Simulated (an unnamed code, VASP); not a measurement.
# Two plane-wave programs on Cr

The input POSCAR:

```
Cr
1.0
    2.8839000000      0.0000000000      0.0000000000
    0.0000000000      2.8839000000      0.0000000000
    0.0000000000      0.0000000000      2.8839000000
Cr
2
Direct
    0.0000000000      0.0000000000      0.0000000000
    0.5000000000      0.5000000000      0.5000000000
```

File INCAR.step1:

```
  ALGO = Normal
  EDIFF = 1E-4
  ENCUT = 600
  GGA = PE
  ISMEAR = -1
  ISPIN = 2
  LASPH = T
  LCHARG = F
  LMAXMIX = 4
  LREAL = F
  LWAVE = T
  MAGMOM = 1.5 -1.5
  NELM = 150
  PREC = Accurate
  SIGMA = 0.05
```

File INCAR.step2:

```
  ALGO = Normal
  EDIFF = 1E-6
  EDIFFG = -0.01
  ENCUT = 600
  IBRION = 2
  ISIF = 3
  ISMEAR = -1
  ISPIN = 2
  ISTART = 1
  LASPH = T
  LCHARG = F
  LMAXMIX = 4
  LMIXTAU = T
  LORBIT = 11
  LREAL = F
  LWAVE = F
  MAGMOM = 1.5 -1.5
  METAGGA = R2SCAN
  NELM = 150
  NSW = 80
  PREC = Accurate
  SIGMA = 0.05
```

The input KPOINTS:

```
k-points
0
Gamma
  11 11 11
```

Input for the unnamed code:

```yaml
crystal:
  lattice:
    - [2.8839, 0.0, 0.0]
    - [0.0, 2.8839, 0.0]
    - [0.0, 0.0, 2.8839]
  atoms:
    - { symbol: Cr, position: [0.0, 0.0, 0.0], spin: 1.5 }
    - { symbol: Cr, position: [0.5, 0.5, 0.5], spin: -1.5 }
hamiltonian:
  xc: r2scan
  pseudopotentials:
    kind: paw
    paw:
      Cr: "pseudopotentials/Cr.paw"
basis:
  ecutwfc: 500
  fft_grid_basis: typed
kpoints:
  mp_grid: { grid: [11, 11, 11], shift: [0, 0, 0] }
magnetization:
  spin_polarized: true
scf:
  occupations: { method: fermi_dirac, width: 0.05 }
relax:
  max_steps: 60
  f_tol: 0.01
  cell: {}
```

Alike in both runs: task relaxation of cell and atoms; functional r2SCAN; k mesh 11 × 11 × 11; occupations fermi-dirac, width 0.05 eV; collinear spin.

|  | VASP | unnamed code |
| --- | --- | --- |
| version | VASP 6.6.1 | unnamed code |
| potentials or method | VASP PAW PBE potentials, release 64 (Cr_pv) | plane waves (500 eV) with PAW, scalar-relativistic |
| plane-wave cutoff (eV) | 600 | 500 |
| valence electrons in the cell | 24 | 28 |

VASP gave:

```
net moment per atom (μB)                                                      : 0.00
size of the moment on the site where the two differ most (μB)                 : 2.73
relaxed volume (Å³/atom)                                                      : 13.07
relaxed length of the cell vector where the two differ most in proportion (Å) : 2.968
```

Q: Which values does the unnamed code return?

A: net moment per atom (μB): 0.00; size of the moment on the site where the two differ most (μB): 2.53; relaxed volume (Å³/atom): 13.01; relaxed length of the cell vector where the two differ most in proportion (Å): 2.964.

VASP's potentials were made for PBE, not for r2SCAN. Site moments also hang on the region over which each program counts them. VASP's potentials hold 24 valence electrons a cell and the unnamed code's 28, so a difference there can come from the potentials and not from the codes.
